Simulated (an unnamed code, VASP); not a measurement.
**Two plane-wave programs on Pb**

File INCAR:

```
  PREC = Accurate
  ENCUT = 520
  EDIFF = 1E-6
  ISMEAR = 0
  SIGMA = 0.15
  LREAL = F
  LASPH = T
  NELM = 100
  ALGO = Fast
  ISIF = 2
  LWAVE = F
  LCHARG = T
  GGA = PS
  LELF = T
  LVHAR = T
  NBANDS = 13
```

Contents of KPOINTS:

```
Automatic mesh
0
Gamma
  16 16 16
```

File POSCAR:

```
Pb
1.0
    0.0000000000      2.4327530000      2.4698000000
    2.5068470000      0.0000000000      2.4698000000
    2.5068470000      2.4327530000      0.0000000000
Pb
1
Direct
    0.0000000000      0.0000000000      0.0000000000
```

Input for the unnamed code:

```yaml
crystal:
  lattice:
    - [0.0, 2.432753, 2.4698]
    - [2.506847, 0.0, 2.4698]
    - [2.506847, 2.432753, 0.0]
  atoms:
    - { symbol: Pb, position: [0.0, 0.0, 0.0] }
basis:
  ecutwfc: 420
kpoints:
  mp_grid: { grid: [16, 16, 16] }
hamiltonian:
  xc: pbesol
scf:
  occupations: { method: gaussian, width: 0.15 }
output:
  forces: true
  stress: true
  eigenvalues: true
```

Change from the starting cell: strain +0.0150 x Voigt [1, -1, 0, 0, 0, 0], atoms carried along.

Alike in both runs: task single point; functional PBEsol; k mesh 16 × 16 × 16; occupations gaussian, width 0.15 eV; no spin polarisation.

```csv
,VASP,unnamed code
version,VASP 6.6.1,unnamed code
potentials or method,"VASP PAW PBE potentials, release 64 (Pb_d)","scalar-relativistic, plane waves, PAW"
plane-wave cutoff (eV),520,420
valence electrons in the cell,14,14
```

|  | VASP | unnamed code | unnamed code less VASP |
| --- | --- | --- | --- |
| gap on the k mesh at the Fermi level (eV) | none | none | - |
| pressure (GPa) | -0.2 | -0.2 | +0.02 |
| traceless stress, the component that is largest in VASP (GPa) | 0.31 | 0.31 | -0.001 |

VASP's potentials were made for PBE, not for PBEsol. A gap of «none» marks a metal or a gap that the smearing closes. The functional is the same, so the differences come from potentials, cutoffs and numerics.

Spin-orbit coupling is off throughout.

How long it took:

- unnamed code: 11 s of wall time on 1 thread of an Arm Neoverse V1, started by `dft run input.yaml --threads 1 --pin off --max-ram 2560MiB --backend cpu --events-out ev --progress --plain --runs-dir out`.

Each time is that of a single run on a host shared with other jobs, which can slow it. A time includes anything else that the run computed. The unnamed code was a development build.
